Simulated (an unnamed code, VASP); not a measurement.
YAlSe3 in VASP and in the unnamed code

```
CELL_PARAMETERS angstrom
3.72854 0.00000 0.00000
0.00000 3.72854 0.00000
0.00000 0.00000 10.05837
ATOMIC_POSITIONS crystal
Y 0.50000 0.50000 0.00000
Al 0.50000 0.50000 0.50000
Se 0.50000 0.50000 0.25659
Se 0.50000 0.50000 0.74341
Se 0.00000 0.00000 0.50000
```

Alike in both runs: functional PBE; k mesh 10 × 10 × 4; occupations gaussian, width 0.1 eV; no spin polarisation.

The unnamed code relaxed the structure, and its values are those at the end. VASP's run is a single point on that final structure, the one shown.

```csv
,VASP,unnamed code
version,VASP 6.6.1,unnamed code
potentials or method,"VASP PAW PBE potentials, release 64 (Y_sv, Al, Se)","scalar-relativistic, plane waves, PAW"
plane-wave cutoff (eV),500,420
valence electrons in the cell,32,62
```

|  | VASP | unnamed code | unnamed code less VASP |
| --- | --- | --- | --- |
| gap on the k mesh at the Fermi level (eV) | none | none | - |
| pressure (GPa) | 0.0 | 0.0 | -0.03 |

A gap of «none» marks a metal or a gap that the smearing closes. VASP's potentials hold 32 valence electrons a cell and the unnamed code's 62, so a difference there can come from the potentials and not from the codes.

Time and hardware:

- unnamed code: 75 s of wall time on 1 thread of an Intel Xeon Platinum 8259CL (Skylake/Cascade Lake), started by `dft run input.yaml --threads 1 --pin off --max-ram 2048MiB --backend cpu --events-out ev --progress --plain --runs-dir out`.

Each time is that of a single run on a host shared with other jobs, which can slow it. The unnamed code's time covers its whole relaxation, of 4 steps. The unnamed code was a development build. These times show the scale of the cost.
